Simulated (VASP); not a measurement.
A run of VASP 6.6.1:

File POSCAR:

```
PbS
1.0
    2.0982795214     -6.0440864777      0.0000000000
    2.0982795214      6.0440864777      0.0000000000
    0.0000000000      0.0000000000      4.3170262115
Pb S
2 2
Direct
    0.8694370000      0.1305630000      0.7500000000
    0.1305630000      0.8694370000      0.2500000000
    0.6452030000      0.3547970000      0.7500000000
    0.3547970000      0.6452030000      0.2500000000
```

File INCAR.step1:

```
SYSTEM = PbS
PREC = Accurate
ENCUT = 520
ISMEAR = 0
SIGMA = 0.01
LREAL = .FALSE.
LASPH = .TRUE.
NELM = 80
NBANDS = 28
GGA = PE
ALGO = Normal
EDIFF = 1E-4
LWAVE = .TRUE.
LCHARG = .FALSE.
```

The input INCAR.step2:

```
SYSTEM = PbS
PREC = Accurate
ENCUT = 520
EDIFF = 1E-6
ISMEAR = 0
SIGMA = 0.01
LREAL = .FALSE.
LASPH = .TRUE.
NELM = 80
ALGO = Normal
ISIF = 2
LWAVE = .FALSE.
LCHARG = .FALSE.
METAGGA = R2SCAN
LMIXTAU = .TRUE.
NBANDS = 28
ISTART = 1
```

KPOINTS

```
Automatic mesh
0
G
  6 6 6
  0 0 0
```

Potentials or basis: VASP PAW PBE potentials, release 64 (Pb_d, S).

Run with:

```console
$ cat potpaw_PBE.64/Pb_d/POTCAR potpaw_PBE.64/S/POTCAR > POTCAR
$ cp INCAR.step1 INCAR
$ mpirun -np 1 vasp_std > vasp.out
$ cp INCAR.step2 INCAR
$ mpirun -np 1 vasp_std > vasp.out
```

Hardware: 1 thread of Intel(R) Xeon(R) 6975P-C (Granite Rapids) (shared host).

Q: Estimate the wall time of this run.

A: Run time: 4.4 min on 1 thread of Intel(R) Xeon(R) 6975P-C (Granite Rapids), with other jobs on the host, peak memory 0.37 GiB. Counts: k points 52.
